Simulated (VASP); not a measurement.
# MgSn2N2 (P-4m2) in VASP: further runs

The runs below take MgSn2N2 through single point, with PBE.

All numbers are computed with VASP 6.6.1; they aren't measurements. Logs are shortened: lines on timing, memory, paths and dates and some standing lists are left out, and cuts for length are marked.

## 1. The cell of the first run

It takes space group P-4m2 (No. 115, tetragonal). The conventional cell has a = 3.385 Å, b = 3.385 Å, c = 7.982 Å, α = 90.00°, β = 90.00°, γ = 90.00°. Within 2.8 Å of Sn (site symmetry 2mm) lie 2 N at 2.11 Å. Within 2.8 Å of Mg (site symmetry -4m2) lie 4 N at 2.09 Å. Within 2.8 Å of N (site symmetry 2mm) lie 2 Mg at 2.09 Å and 2 Sn at 2.11 Å.

## 2. Single point, PBE

The input, INCAR:

```
SYSTEM = MgSn2N2
PREC = Accurate ; ENCUT = 520
EDIFF = 1E-6 ; ISMEAR = -1
SIGMA = 0.05 ; LREAL = .False.
LASPH = .True. ; NELM = 80
ALGO = Normal ; ISIF = 2
LWAVE = .False. ; LCHARG = .False.
GGA = PE ; NBANDS = 28
```

The input, KPOINTS:

```
regular mesh
0
Gamma
  8 8 4
  0 0 0
```

The input, POSCAR:

```
MgSn2N2
1.0
    3.3845565822      0.0000000000      0.0000000000
    0.0000000000      3.3845565822      0.0000000000
    0.0000000000      0.0000000000      7.9818153645
Sn Mg N
2 1 2
Direct
    0.0000000000      0.0000000000      0.3115512211
    0.0000000000      0.0000000000      0.6884487789
    0.5000000000      0.5000000000      0.0000000000
    0.5000000000      0.0000000000      0.8462899504
    0.0000000000      0.5000000000      0.1537100496
```

Potentials or basis: VASP PAW PBE potentials, release 64 (Sn_d, Mg, N).

Run with:

```console
> cat potpaw_PBE.64/Sn_d/POTCAR potpaw_PBE.64/Mg/POTCAR potpaw_PBE.64/N/POTCAR > POTCAR
> mpirun -np 1 vasp_std > vasp.out
```

OUTCAR:

```text
SYSTEM = MgSn2N2
   PREC = Accurate
   ENCUT = 520
   EDIFF = 1E-6
   ISMEAR = -1
   LREAL = .False.
   LASPH = .True.
   NELM = 80
   ISIF = 2
   GGA = PE

 ion  position               nearest neighbor table
   1  0.000  0.000  0.312-   5 2.11   5 2.11   2 3.01   3 3.45   3 3.45   3 3.45   3 3.45
   2  0.000  0.000  0.688-   4 2.11   4 2.11   1 3.01   3 3.45   3 3.45   3 3.45   3 3.45
   3  0.500  0.500  0.000-   4 2.09   5 2.09   4 2.09   5 2.09   1 3.45   2 3.45   1 3.45   1 3.45
                             2 3.45   2 3.45   1 3.45   2 3.45
   4  0.500  0.000  0.846-   3 2.09   3 2.09   2 2.11   2 2.11
   5  0.000  0.500  0.154-   3 2.09   3 2.09   1 2.11   1 2.11

  LATTYP: Found a simple tetragonal cell.
 ALAT       =     3.3845565822
 C/A-ratio  =     2.3583046023

  Lattice vectors:

 A1 = (   3.3845565822,   0.0000000000,   0.0000000000)
 A2 = (   0.0000000000,   3.3845565822,   0.0000000000)
 A3 = (   0.0000000000,   0.0000000000,   7.9818153645)

Analysis of symmetry for initial positions (statically):
=====================================================================
 Subroutine PRICEL returns:
 Original cell was already a primitive cell.

 Routine SETGRP: Setting up the symmetry group for a
 simple tetragonal supercell.

 Subroutine GETGRP returns: Found  8 space group operations
 (whereof  8 operations were pure point group operations)
 out of a pool of 16 trial point group operations.

The static configuration has the point symmetry D_2d.

Analysis of symmetry for dynamics (positions and initial velocities):
=====================================================================
 Subroutine PRICEL returns:
 Original cell was already a primitive cell.

 Routine SETGRP: Setting up the symmetry group for a
 simple tetragonal supercell.

 Subroutine GETGRP returns: Found  8 space group operations
 (whereof  8 operations were pure point group operations)
 out of a pool of 16 trial point group operations.

The dynamic configuration has the point symmetry D_2d.

 Subroutine INISYM returns: Found  8 space group operations
 (whereof  8 operations are pure point group operations),
 and found     1 'primitive' translations

----------------------------------------------------------------------------------------

                                     Primitive cell

  volume of cell :      91.4335

  direct lattice vectors                    reciprocal lattice vectors
     3.384556582  0.000000000  0.000000000     0.295459679  0.000000000  0.000000000
     0.000000000  3.384556582  0.000000000     0.000000000  0.295459679  0.000000000
     0.000000000  0.000000000  7.981815365     0.000000000  0.000000000  0.125284782

  length of vectors
     3.384556582  3.384556582  7.981815365     0.295459679  0.295459679  0.125284782

  position of ions in fractional coordinates (direct lattice)
     0.000000000  0.000000000  0.311551221
     0.000000000  0.000000000  0.688448779
     0.500000000  0.500000000  0.000000000
     0.500000000  0.000000000  0.846289950
     0.000000000  0.500000000  0.153710050

  ion indices of the primitive-cell ions
   primitive index   ion index
                 1           1
                 2           2
                 3           3
                 4           4
                 5           5

----------------------------------------------------------------------------------------

 KPOINTS: regular mesh

Automatic generation of k-mesh.
 Grid dimensions read from file:
 generate k-points for:    8    8    4

 Generating k-lattice:

  Cartesian coordinates                     Fractional coordinates (reciprocal lattice)
     0.036932460  0.000000000  0.000000000     0.125000000  0.000000000  0.000000000
     0.000000000  0.036932460  0.000000000     0.000000000  0.125000000  0.000000000
     0.000000000  0.000000000  0.031321196     0.000000000  0.000000000  0.250000000

  Length of vectors
     0.036932460  0.036932460  0.031321196

  Shift w.r.t. Gamma in fractional coordinates (k-lattice)
     0.000000000  0.000000000  0.000000000

 Subroutine IBZKPT returns following result:
 ===========================================

 Found     45 irreducible k-points:

 Following reciprocal coordinates:
            Coordinates               Weight
  0.000000  0.000000  0.000000      1.000000
  0.125000  0.000000  0.000000      4.000000
  0.250000  0.000000  0.000000      4.000000
  0.375000  0.000000  0.000000      4.000000
  0.500000  0.000000  0.000000      2.000000
  0.125000  0.125000  0.000000      4.000000
[... 16 lines left out ...]
  0.375000  0.125000  0.250000     16.000000
  0.500000  0.125000  0.250000      8.000000
 [... further k-points ...]
   k-points           NKPTS =     45   k-points in BZ     NKDIM =     45   number of bands    NBANDS=     28
   number of dos      NEDOS =    301   number of ions     NIONS =      5
   total plane-waves  NPLWV =  47040
   dimension x,y,z NGX =    28 NGY =   28 NGZ =   60
   dimension x,y,z NGXF=    56 NGYF=   56 NGZF=  120
   ions per type =               2   1   2
   NGX,Y,Z   is equivalent  to a cutoff of  13.75, 13.75, 12.50 a.u.
   NGXF,Y,Z  is equivalent  to a cutoff of  27.51, 27.51, 24.99 a.u.
 SYSTEM =  MgSn2N2
   PREC   = accura    normal or accurate (medium, high low for compatibility)
   ISTART =      0    job   : 0-new  1-cont  2-samecut
   ICHARG =      2    charge: 1-file 2-atom 10-const
   ISPIN  =      1    spin polarized calculation?
   LNONCOLLINEAR =      F non collinear calculations
   LSORBIT =      F    spin-orbit coupling
   LASPH  =      T    aspherical Exc in radial PAW
   ENCUT  =  520.0 eV  38.22 Ry    6.18 a.u.   6.29  6.29 14.84*2*pi/ulx,y,z
   NELM   =     80;   NELMIN=  2; NELMDL= -5     # of ELM steps
   EDIFF  = 0.1E-05   stopping-criterion for ELM
   LREAL  =      F    real-space projection
   EDIFFG = 0.1E-04   stopping-criterion for IOM
   NSW    =      0    number of steps for IOM
   IBRION =     -1    ionic relax: 0-MD 1-quasi-New 2-CG
   NFREE  =      0    steps in history (QN), initial steepest desc. (CG)
   ISIF   =      2    stress and relaxation
   ISYM   =      2    0-nonsym 1-usesym 2-fastsym
   POTIM  = 0.5000    time-step for ionic-motion
   TEBEG  =    0.0;   TEEND  =   0.0 temperature during run
   PSTRESS=    0.0 pullay stress
   NELECT =      40.0000    total number of electrons
   NUPDOWN=      -1.0000    fix difference up-down
   EMIN   =  10.00;   EMAX   =-10.00  energy-range for DOS
   EFERMI =   0.00;   METHOD = LEGACY
   ISMEAR =    -1;   SIGMA  =   0.05  broadening in eV -4-tet -1-fermi 0-gaus
   EFERMI_NEDOS =   21; number of points for ismear=-14 and -15
   IALGO  =     38    algorithm
   IMIX   =      4    mixing-type and parameters
     AMIX     =   0.40;   BMIX     =  1.00
     AMIX_MAG =   1.60;   BMIX_MAG =  1.00
  volume/ion in A,a.u.               =      18.29       123.40
  Fermi-wavevector in a.u.,A,eV,Ry     =   1.242777  2.348507 21.014114  1.544494
  Thomas-Fermi vector in A             =   2.377116
   LORBIT       =      0    0 simple, 1 ext, 2 COOP (PROOUT), +10 PAW based schemes
   GGA     = PE    functional components
   LHFCALC =     F    Hartree Fock is set to
   AEXX    =    0.0000 exact exchange contribution
   IVDW    =     0    specifies the selected vdW correction
   LEPSILON=     F    determine dielectric tensor
   LRPA    =     F    only Hartree local field effects (RPA)
 non-spin polarized calculation
  energy-cutoff  :      520.00
  volume of cell :       91.43
 maximum number of plane-waves:      2480
 NGX is ok and might be reduce to    28

 number of electron      39.9999994 magnetization

 Free energy of the ion-electron system (eV)
  ---------------------------------------------------
  ext. energy  EPLUGINS =         0.00000000
  ---------------------------------------------------
  free energy    TOTEN  =       -26.09218007 eV

  energy without entropy =      -26.07453433  energy(sigma->0) =      -26.08335720

 E-fermi :   5.6398     XC(G=0):  -9.8739

 val. band max:        5.6218304465   @ k =   0.2500   0.1250   0.2500
 cond. band min:       5.6492717175   @ k =   0.2500   0.2500   0.0000
 fundamental gap:      0.0274412710
 Fermi energy:         5.6397836011

 k-point     1 :       0.0000    0.0000    0.0000
  band No.  band energies     occupation
      1     -15.8214      2.00000
      2     -15.8194      2.00000
      3     -15.7323      2.00000
      4     -15.6511      2.00000
      5     -15.6511      2.00000
      6     -15.5815      2.00000
[... 20 lines left out ...]
     27      13.2799      0.00000
     28      13.6463      0.00000

 k-point     2 :       0.1250    0.0000    0.0000
  band No.  band energies     occupation
      1     -15.8071      2.00000
      2     -15.8049      2.00000
      3     -15.7268      2.00000
      4     -15.6631      2.00000
      5     -15.6503      2.00000
      6     -15.5910      2.00000
[... 20 lines left out ...]
     27      13.3419      0.00000
     28      13.8151      0.00000

 k-point     3 :       0.2500    0.0000    0.0000
  band No.  band energies     occupation
      1     -15.7883      2.00000
      2     -15.7704      2.00000
      3     -15.7310      2.00000
      4     -15.6649      2.00000
      5     -15.6483      2.00000
      6     -15.6109      2.00000
[... 20 lines left out ...]
     27      13.5354      0.00000
     28      14.0611      0.00000

 k-point     4 :       0.3750    0.0000    0.0000
  band No.  band energies     occupation
      1     -15.7931      2.00000
      2     -15.7539      2.00000
      3     -15.7346      2.00000
      4     -15.6464      2.00000
      5     -15.6392      2.00000
      6     -15.6245      2.00000
[... 578 lines left out ...]
     27      13.3580      0.00000
     28      14.3871      0.00000

 k-point    23 :       0.3750    0.1250    0.2500
  band No.  band energies     occupation
      1     -15.7892      2.00000
      2     -15.7388      2.00000
      3     -15.7264      2.00000
      4     -15.6498      2.00000
      5     -15.6363      2.00000
      6     -15.6176      2.00000
[... 20 lines left out ...]
     27      13.0305      0.00000
     28      13.9378      0.00000

 k-point    24 :       0.5000    0.1250    0.2500
  band No.  band energies     occupation
      1     -15.8022      2.00000
      2     -15.7387      2.00000
      3     -15.7170      2.00000
      4     -15.6457      2.00000
      5     -15.6398      2.00000
      6     -15.6070      2.00000
[... 20 lines left out ...]
     27      13.4386      0.00000
     28      13.5337      0.00000

 [... further k-points ...]
[... 5 lines left out ...]
  --------------------------------------------------------------------------------------
  -------------------------------------------------------------------------------------
  Total       -0.0386633     -0.0386633     -0.0481407      0.0000000      0.0000000      0.0000000
  in kB       -0.6774926     -0.6774926     -0.8435641      0.0000000      0.0000000      0.0000000
  external PRESSURE =      -0.7328497 kB  Pullay stress =       0.0000000 kB

 VOLUME and BASIS-vectors are now :
 -----------------------------------------------------------------------------
  energy-cutoff  :      520.00
  volume of cell :       91.43
      direct lattice vectors                 reciprocal lattice vectors
     3.384556582  0.000000000  0.000000000     0.295459679  0.000000000  0.000000000
     0.000000000  3.384556582  0.000000000     0.000000000  0.295459679  0.000000000
     0.000000000  0.000000000  7.981815365     0.000000000  0.000000000  0.125284782

 POSITION                                       TOTAL-FORCE (eV/Angst)
 -----------------------------------------------------------------------------------
      0.00000      0.00000      2.48674         0.000000     -0.000000      0.008864
      0.00000      0.00000      5.49507        -0.000000     -0.000000     -0.008864
      1.69228      1.69228      0.00000         0.000000     -0.000000      0.000000
      1.69228      0.00000      6.75493         0.000000     -0.000000      0.025595
      0.00000      1.69228      1.22689         0.000000      0.000000     -0.025595
 -----------------------------------------------------------------------------------
    total drift:                               -0.000000     -0.000000      0.000000

  FREE ENERGIE OF THE ION-ELECTRON SYSTEM (eV)
  ---------------------------------------------------
  free  energy   TOTEN  =       -26.0921800655 eV

  energy  without entropy=      -26.0745343332  energy(sigma->0) =      -26.08335720
```

Wall time 58 s (1 thread of AMD EPYC 9R45 (Zen 5), shared host); peak memory 0.24 GiB.

What came out:

* Free energy: -26.0922 eV
* Pressure: -0.1 GPa
* Largest force: 0.026 eV/Å
* Band gap on the k mesh: zero (bands 20 and 21 overlap by 1.54 eV)

Forces in eV/Å, atoms in the order of the input:
```
Sn   0.000  0.000  0.009
Sn   0.000  0.000 -0.009
Mg   0.000  0.000  0.000
N    0.000  0.000  0.026
N    0.000  0.000 -0.026
```

Caveat: spin-orbit coupling is left out, which moves the levels of the heavy elements.

## 3. Single point, PBE

The input, INCAR:

```
SYSTEM = MgSn2N2
ALGO = Normal
EDIFF = 1E-6
ENCUT = 520
GGA = PE
ISIF = 2
ISMEAR = -1
LASPH = .True.
LCHARG = .False.
LREAL = .False.
LWAVE = .False.
NBANDS = 28
NELM = 60
PREC = Accurate
SIGMA = 0.05
```

The input, KPOINTS:

```
k-points
0
Gamma
  8 8 4
  0 0 0
```

The input, POSCAR:

```
MgSn2N2
1.0
    3.3844410096      0.0000000000      0.0000000000
    0.0000000000      3.3844410096      0.0000000000
    0.0000000000      0.0000000000      7.9838947257
Sn Mg N
2 1 2
Direct
    0.0000000000      0.0000000000      0.3114123384
    0.0000000000      0.0000000000      0.6885876616
    0.5000000000      0.5000000000      0.0000000000
    0.5000000000      0.0000000000      0.8463108228
    0.0000000000      0.5000000000      0.1536891772
```

Potentials or basis: VASP PAW PBE potentials, release 64 (Sn_d, Mg, N).

Run with:

```console
> cat potpaw_PBE.64/Sn_d/POTCAR potpaw_PBE.64/Mg/POTCAR potpaw_PBE.64/N/POTCAR > POTCAR
> mpirun -np 1 vasp_std > vasp.out
```

OUTCAR:

```text
SYSTEM = MgSn2N2
   EDIFF = 1E-6
   ENCUT = 520
   GGA = PE
   ISIF = 2
   ISMEAR = -1
   LASPH = .True.
   LREAL = .False.
   NELM = 60
   PREC = Accurate

 ion  position               nearest neighbor table
   1  0.000  0.000  0.311-   5 2.11   5 2.11   2 3.01   3 3.45   3 3.45   3 3.45   3 3.45
   2  0.000  0.000  0.689-   4 2.11   4 2.11   1 3.01   3 3.45   3 3.45   3 3.45   3 3.45
   3  0.500  0.500  0.000-   4 2.09   5 2.09   4 2.09   5 2.09   1 3.45   2 3.45   1 3.45   1 3.45
                             2 3.45   2 3.45   1 3.45   2 3.45
   4  0.500  0.000  0.846-   3 2.09   3 2.09   2 2.11   2 2.11
   5  0.000  0.500  0.154-   3 2.09   3 2.09   1 2.11   1 2.11

[... 948 lines left out ...]
  -------------------------------------------------------------------------------------
  Total       -0.0268838     -0.0268838     -0.0389260      0.0000000      0.0000000      0.0000000
  in kB       -0.4709917     -0.4709917     -0.6819650      0.0000000      0.0000000      0.0000000
  external PRESSURE =      -0.5413161 kB  Pullay stress =       0.0000000 kB

 VOLUME and BASIS-vectors are now :
 -----------------------------------------------------------------------------
  energy-cutoff  :      520.00
  volume of cell :       91.45
      direct lattice vectors                 reciprocal lattice vectors
     3.384441010  0.000000000  0.000000000     0.295469768  0.000000000  0.000000000
     0.000000000  3.384441010  0.000000000     0.000000000  0.295469768  0.000000000
     0.000000000  0.000000000  7.983894726     0.000000000  0.000000000  0.125252153

 POSITION                                       TOTAL-FORCE (eV/Angst)
 -----------------------------------------------------------------------------------
      0.00000      0.00000      2.48628         0.000000     -0.000000      0.021096
      0.00000      0.00000      5.49761         0.000000      0.000000     -0.021096
      1.69222      1.69222      0.00000         0.000000     -0.000000      0.000000
      1.69222      0.00000      6.75686         0.000000     -0.000000      0.033774
      0.00000      1.69222      1.22704         0.000000     -0.000000     -0.033774
 -----------------------------------------------------------------------------------
    total drift:                                0.000000     -0.000000      0.000000

  FREE ENERGIE OF THE ION-ELECTRON SYSTEM (eV)
  ---------------------------------------------------
  free  energy   TOTEN  =       -26.0921569661 eV

  energy  without entropy=      -26.0743452574  energy(sigma->0) =      -26.08325111
```

Wall time 58 s (1 thread of AMD EPYC 9R45 (Zen 5), shared host); peak memory 0.24 GiB.

What came out:

* Free energy: -26.0922 eV
* Pressure: -0.1 GPa
* Largest force: 0.034 eV/Å
* Band gap on the k mesh: zero (bands 20 and 21 overlap by 1.54 eV)

Forces in eV/Å, atoms in the order of the input:
```
Sn   0.000  0.000  0.021
Sn   0.000  0.000 -0.021
Mg   0.000  0.000  0.000
N    0.000  0.000  0.034
N    0.000  0.000 -0.034
```

Levels at points of the mesh, in eV from the Fermi level:
```tsv
k point	band 17	band 18	band 19	band 20	band 21	band 22	band 23	band 24
(0.00, 0.00, 0.00)	-2.51	-1.78	-1.78	0.20	0.78	3.09	5.45	5.45
(0.50, 0.00, 0.00)	-2.17	-2.15	-1.28	-0.19	-0.15	2.53	4.30	5.95
(0.50, 0.50, 0.00)	-3.39	-2.80	-2.73	-1.34	-1.34	1.72	4.20	4.21
(0.00, 0.00, 0.50)	-1.82	-1.81	-1.81	-1.71	1.62	3.76	5.55	5.55
(0.50, 0.00, 0.50)	-3.14	-2.15	-1.28	-0.69	0.80	2.78	3.76	5.83
(0.50, 0.50, 0.50)	-3.48	-2.75	-2.36	-1.07	-1.07	1.05	3.19	3.19
```

Caveat: spin-orbit coupling is left out, which moves the levels of the heavy elements.

The gap in the log of VASP goes by the Fermi energy; the results here count the filled bands.